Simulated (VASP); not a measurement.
The system is CuO.

```
Cu O
1.0
     2.83633    0.00000    0.00000
    -1.41816    2.45633    0.00000
     0.00000    0.00000    2.76811
Cu O
1 1
Cartesian
  0.0000 0.0000 0.0000
  1.4182 0.8188 1.3841
```

Base run:

| Quantity | Value |
| --- | --- |
| Program | VASP 6.6.1 |
| Functional | PBEsol |
| Potentials or basis | VASP PAW PBE potentials, release 64 (Cu, O) |
| Cutoff | 600 eV |
| k mesh | 8 × 8 × 7 |
| Occupations | gaussian, width 0.05 eV |
| Spin | collinear spin, ferromagnetic start |
| Starting moments | [0.52, 0.58] μB |
| Hubbard terms | Cu d U = 3.0 eV |

Its results: band gap on the k mesh zero (filled and empty bands overlap); pressure -9.5 GPa.

**Question.** The run is repeated on the same cell with these changes: spin from collinear spin, ferromagnetic start to no spin polarisation; further incar settings from ALGO = Normal; EDIFF = 1e-06; NBANDS = 20 to ALGO = Normal; EDIFF = 1e-06; NBANDS = 16. What comes out?

**Answer.** Band gap on the k mesh zero (an odd number of electrons rules out a gap without spin polarisation); pressure -11.0 GPa.

Caveats: the PAW data sets were made with another functional, which shifts forces and pressure a little; the stress differs along the axes, from -17 to -6 GPa (at least some runs); a cell with one magnetic atom can't hold antiferromagnetic order, which such compounds often take (at least some runs); the stress differs along the axes, from -19 to -7 GPa (at least some runs); an odd number of electrons without spin polarisation forces a metal (at least some runs); a magnetic or distorted state may lie lower (at least some runs); U without spin polarisation on a metal has little footing (at least some runs).

Cost: of two timed runs behind this (PBEsol+U single point; inputs of 2 atoms), the shorter needed 7.4 s of wall time and the longer 39 s, on one MPI rank of Intel Xeon 8481C. Launch command: `mpirun -np 1 vasp_std > vasp.out`. The hosts were shared, so the times are rough.
